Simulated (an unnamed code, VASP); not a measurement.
Two plane-wave programs on P3C

```
CELL_PARAMETERS angstrom
5.76572 0.00000 0.00000
-2.88286 4.99326 0.00000
0.00000 0.00000 4.65247
ATOMIC_POSITIONS crystal
P 0.16716 0.33431 0.25000
P 0.66569 0.83284 0.25000
P 0.16716 0.83284 0.25000
P 0.83284 0.66569 0.75000
P 0.33431 0.16716 0.75000
P 0.83284 0.16716 0.75000
C 0.33333 0.66667 0.75000
C 0.66667 0.33333 0.25000
```

Change from the starting cell: species swapped into the ScAu3 type (P6_3/mmc, No. 194).

Alike in both runs: task relaxation of cell and atoms; functional PBE; k mesh 3 × 3 × 4; occupations gaussian, width 0.1 eV; no spin polarisation.

|  | VASP | unnamed code |
| --- | --- | --- |
| version | VASP 6.6.1 | unnamed code |
| potentials or method | VASP PAW PBE potentials, release 64 (P, C), cutoff 600 eV | scalar-relativistic, plane waves, PAW |
| valence electrons in the cell | 38 | 38 |

VASP gave:

```
gap on the k mesh at the Fermi level, each at its own relaxed structure (eV) : none
relaxed volume (Å³/atom)                                                     : 24.27
relaxed cell length with the largest relative difference (Å)                 : 7.886
```

Task: Estimate the unnamed code's values.

Result: gap on the k mesh at the Fermi level, each at its own relaxed structure (eV): none; relaxed volume (Å³/atom): 27.26; relaxed cell length with the largest relative difference (Å): 8.353.

A gap of «none» marks a metal or a gap that the smearing closes. One of these differences is far larger than is usual between the two programs; its cause wasn't traced.

The k mesh is coarse, so the values compare programs but aren't converged. Noted on VASP's run: the volume moved by over 15 %.

Cost of the runs:

- unnamed code: 96 s of wall time on 1 thread of an Intel Xeon at 2.7 GHz, started by `dft run input.yaml --threads 1 --pin off --max-ram 2560MiB --backend cpu --events-out ev --progress --plain --runs-dir out`.

Each run was timed once on a shared host, so it is rough. The unnamed code's time covers its whole relaxation, of 26 steps. The unnamed code was a development build. These times show the scale of the cost.
